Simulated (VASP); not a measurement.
Set up this calculation in VASP 6.6.1, as the native input.

```
Task                   : single point
Functional             : PBE
Dispersion             : D3(BJ)
Potentials or basis    : VASP PAW PBE potentials, release 64 (Al, Cu)
Cutoff                 : 520 eV
k mesh                 : 5 × 4 × 1
Occupations            : gaussian, width 0.1 eV
Spin                   : no spin polarisation
Dipole correction      : yes
Further INCAR settings : LREAL = Auto; ALGO = Normal; EDIFF = 1e-06; NBANDS = 44
```

The structure of Al16Cu lies in POSCAR:

```
Al16Cu
1.0
    5.6314608543      0.0000000000      0.0000000000
    0.0000000000      7.9640883162      0.0000000000
    0.0000000000      0.0000000000     21.3288851192
Al Cu
16 1
Direct
    0.2500000000      0.2500000000      0.1875391038
    0.2500000000      0.7500000000      0.1875391038
    0.7500000000      0.2500000000      0.1875391038
    0.7500000000      0.7500000000      0.1875391038
    0.0000000000      0.0000000000      0.2535465489
    0.0000000000      0.5000000000      0.2535465489
    0.5000000000      0.0000000000      0.2535465489
    0.5000000000      0.5000000000      0.2535465489
    0.2500000000      0.2500000000      0.3225569796
    0.2500000000      0.7500000000      0.3225569796
    0.7500000000      0.2500000000      0.3225569796
    0.7500000000      0.7500000000      0.3225569796
    0.0000000000      0.0000000000      0.3858094351
    0.0000000000      0.5000000000      0.3858094351
    0.5000000000      0.0000000000      0.3858094351
    0.5000000000      0.5000000000      0.3858094351
    0.0000000000      0.1250000000      0.5030213750
```

One way to write it, as run:

INCAR

```
ALGO = Normal ; DIPOL = 0.5 0.5 0.300
EDIFF = 1E-6 ; ENCUT = 520
GGA = PE ; IDIPOL = 3
ISIF = 2 ; ISMEAR = 0
IVDW = 12 ; LASPH = True
LCHARG = False ; LDIPOL = True
LREAL = Auto ; LWAVE = False
NBANDS = 44 ; NELM = 100
PREC = Accurate ; SIGMA = 0.1
```

KPOINTS

```
k-points
0
Gamma
  5 4 1
```

Potentials or basis: VASP PAW PBE potentials, release 64 (Al, Cu).

The run is started by

```sh
$ cat potpaw_PBE.64/Al/POTCAR potpaw_PBE.64/Cu/POTCAR > POTCAR
$ mpirun -np 1 vasp_std > vasp.out
```

It gave:

The largest force is 1.263 eV/Å and the band gap on the k mesh is zero (an odd number of electrons rules out a gap without spin polarisation). The dispersion energy per atom is -0.210 eV.

It took 24 min on 1 thread of Intel(R) Xeon(R) Platinum 8488C (Sapphire Rapids), with other jobs on the host, peak memory 0.88 GiB.
